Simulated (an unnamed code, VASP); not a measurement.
## TaSi4W: VASP beside the unnamed code

```
Ta Si W
1.0
     0.00000    3.43788    3.43788
     3.43788    0.00000    3.43788
     3.43788    3.43788    0.00000
Ta Si W
1 4 1
Direct
  0.00000 0.00000 0.00000
  0.62458 0.62458 0.62458
  0.62458 0.62458 0.12626
  0.62458 0.12626 0.62458
  0.12626 0.62458 0.62458
  0.25000 0.25000 0.25000
```

Alike in both runs: functional PBE; k mesh 4 × 4 × 4; occupations gaussian, width 0.2 eV; no spin polarisation.

The unnamed code relaxed the structure, and its values are those at the end. VASP's run is a single point on that final structure, the one shown.

|  | VASP | unnamed code |
| --- | --- | --- |
| version | VASP 6.6.1 | unnamed code |
| potentials or method | VASP PAW PBE potentials, release 64 (Ta_pv, Si, W_sv) | scalar-relativistic, plane waves, PAW |
| plane-wave cutoff (eV) | 500 | 420 |
| valence electrons in the cell | 41 | 43 |

The unnamed code gave:

```
gap on the k mesh at the Fermi level (eV) : none
pressure (GPa)                            : 0.7
rms of the force components (eV/Å)        : 0.024
```

Question: Which values does VASP return?

Answer: gap on the k mesh at the Fermi level (eV): none; pressure (GPa): 0.7; rms of the force components (eV/Å): 0.023.

A gap of «none» marks a metal or a gap that the smearing closes. With one functional, cell and mesh, what is left measures potentials, basis and numerics. VASP's potentials hold 41 valence electrons a cell and the unnamed code's 43, so a difference there can come from the potentials and not from the codes.

The k mesh is coarse, so the values compare programs but aren't converged. Neither program's run includes spin-orbit coupling.

Cost of the runs:

|  | VASP | unnamed code |
| --- | --- | --- |
| wall time | not given | 13 s |
| run on | 1 core | 1 thread |
| processor | Intel Xeon Platinum 8488C (Sapphire Rapids) | Intel Xeon at 2.7 GHz |
| launch command | `mpirun -np 1 vasp_std > vasp.out` | `dft run input.yaml --threads 1 --pin off --max-ram 2560MiB --backend cpu --events-out ev --progress --plain --runs-dir out` |

Each time is that of a single run on a shared host, so it is rough. The unnamed code's time covers its whole relaxation, of 5 steps. The unnamed code was a development build.
